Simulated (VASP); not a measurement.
Wanted: the native input for a VASP 6.6.1 run.

| Quantity | Value |
| --- | --- |
| Task | single point |
| Functional | LDA |
| Potentials or basis | VASP PAW PBE potentials, release 64 (Yb) |
| Cutoff | 600 eV |
| k mesh | 9 × 9 × 9 |
| Occupations | methfessel-paxton, width 0.3 eV |
| Spin | no spin polarisation |
| Dipole correction | no |
| Further INCAR settings | ALGO = Normal; EDIFF = 1e-06; NBANDS = 18 |

The structure of Yb lies in POSCAR:

```
Yb
1.0
   -2.1514830000      2.1514830000      2.1514830000
    2.1514830000     -2.1514830000      2.1514830000
    2.1514830000      2.1514830000     -2.1514830000
Yb
1
Direct
    0.0000000000      0.0000000000      0.0000000000
```

This isn't the form of Yb at room conditions, which is fcc.

One way to write it, as run:

INCAR

```
PREC = Accurate ; ENCUT = 600
EDIFF = 1E-6 ; ISMEAR = 1
SIGMA = 0.3 ; LREAL = F
LASPH = T ; NELM = 200
ALGO = Normal ; ISIF = 2
LWAVE = F ; LCHARG = F
GGA = CA ; NBANDS = 18
GGA_COMPAT = F ; LMAXMIX = 6
```

KPOINTS

```
regular mesh
0
Gamma
  9 9 9
```

Potentials or basis: VASP PAW PBE potentials, release 64 (Yb).

Run with:

```sh
$ cat potpaw_PBE.64/Yb/POTCAR > POTCAR
$ mpirun -np 1 vasp_std > vasp.out
```

It gave:

- Pressure: -1.7 GPa
- Band gap on the k mesh: zero (bands 12 and 13 overlap by 0.21 eV)

Caveat: the PAW data sets were made with another functional, which shifts forces and pressure a little; spin-orbit coupling is left out, which moves the levels of the heavy elements.

It took 68 s on 1 thread of Intel(R) Xeon(R) Processor (Emerald Rapids) (shared host), peak memory 0.18 GiB.
